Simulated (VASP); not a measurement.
Wanted: the native input for a VASP 6.6.1 run.

| Property | Result |
| --- | --- |
| Task | single point |
| Functional | r2SCAN |
| Potentials or basis | VASP PAW PBE potentials, release 64 (Ga_d, Sb) |
| Cutoff | 550 eV |
| k mesh | 6 × 6 × 6 |
| Occupations | gaussian, width 0.01 eV |
| Spin | no spin polarisation |
| Dipole correction | no |
| Further INCAR settings | ALGO = Normal; EDIFF = 1e-06; NBANDS = 16 |

GaSb:

```
Ga Sb
1.0
     0.00000    3.06570    3.06570
     3.06570    0.00000    3.06570
     3.06570    3.06570    0.00000
Ga Sb
1 1
Direct
  0.00000 0.00000 0.00000
  0.25000 0.25000 0.25000
```

The input as run:

POSCAR

```
GaSb
1.0
    0.0000000000      3.0657045325      3.0657045325
    3.0657045325      0.0000000000      3.0657045325
    3.0657045325      3.0657045325      0.0000000000
Ga Sb
1 1
Direct
    0.0000000000      0.0000000000      0.0000000000
    0.2500000000      0.2500000000      0.2500000000
```

INCAR.step1

```
PREC = Accurate
ENCUT = 550
ISMEAR = 0
SIGMA = 0.01
LREAL = F
LASPH = T
NELM = 120
NBANDS = 16
GGA = PE
ALGO = Normal
EDIFF = 1E-5
LWAVE = T
LCHARG = F
GGA_COMPAT = F
```

INCAR.step2

```
PREC = Accurate
ENCUT = 550
EDIFF = 1E-6
ISMEAR = 0
SIGMA = 0.01
LREAL = F
LASPH = T
NELM = 120
ALGO = Normal
ISIF = 2
LWAVE = F
LCHARG = F
METAGGA = R2SCAN
LMIXTAU = T
NBANDS = 16
ISTART = 1
GGA_COMPAT = F
```

KPOINTS

```
regular mesh
0
Gamma
  6 6 6
```

Potentials or basis: VASP PAW PBE potentials, release 64 (Ga_d, Sb).

Launch:

```console
$ cat potpaw_PBE.64/Ga_d/POTCAR potpaw_PBE.64/Sb/POTCAR > POTCAR
$ cp INCAR.step1 INCAR
$ mpirun -np 1 vasp_std > vasp.out
$ cp INCAR.step2 INCAR
$ mpirun -np 1 vasp_std > vasp.out
```

Results of the run:

The pressure is 0.1 GPa and the band gap on the k mesh is 0.40 eV.

Caveat: semilocal functionals underestimate gaps, and a narrow one can read as zero; the PAW data sets were made with another functional, which shifts forces and pressure a little; spin-orbit coupling is left out, which moves the levels of the heavy elements.

Run time: 73 s on 1 thread of Intel Xeon 8481C, on a shared host, peak memory 0.21 GiB.
